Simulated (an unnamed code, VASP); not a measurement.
## SrO in VASP and in the unnamed code

```
Sr O
1.0
     4.27003    0.00000    0.00000
    -2.13502    3.69796    0.00000
     0.00000    0.00000    5.14445
Sr O
2 2
Cartesian
  0.0000 2.4653 -0.3215
  2.1350 1.2327 2.2507
  0.0000 2.4653 2.2507
  2.1350 1.2327 4.8229
```

Alike in both runs: task single point; functional PBE-based screened hybrid with a share of 0.2 of exact exchange and HFSCREEN = 0.2078; k mesh 6 × 6 × 2; no spin polarisation.

|  | VASP | unnamed code |
| --- | --- | --- |
| version | VASP 6.6.1 | unnamed code |
| potentials or method | VASP PAW PBE potentials, release 64 (Sr_sv, O) | plane waves |
| plane-wave cutoff (eV) | 520 | 420 |
| occupations | gaussian, width 0.01 eV | fixed |
| valence electrons in the cell | 32 | 32 |

```tsv
	VASP	unnamed code	unnamed code less VASP
gap on the k mesh at the Fermi level (eV)	3.70	3.72	+0.020
pressure (GPa)	0.7	0.3	-0.45
traceless stress, the component that is largest in VASP (GPa)	0.68	0.72	+0.041
```

VASP's potentials were made for PBE, not for PBE-based screened hybrid. The unnamed code's warnings: stress exchange threshold loose, stress scf threshold loose.

The k mesh is coarse, so the values compare programs but aren't converged.

Cost of the runs:

|  | VASP | unnamed code |
| --- | --- | --- |
| wall time | not given | 11 s |
| run on | 1 core | 4 threads |
| processor | virtual AMD Turin | Arm Neoverse V1 |
| launch command | `mpirun -np 1 vasp_std > vasp.out` | `dft run input.yaml --threads 4 --pin off --max-ram 3686MiB --backend cpu --events-out ev --progress --plain --runs-dir out` |

Each time is that of a single run on a shared host, so it is rough. A time includes anything else that the run computed. The unnamed code was a development build.
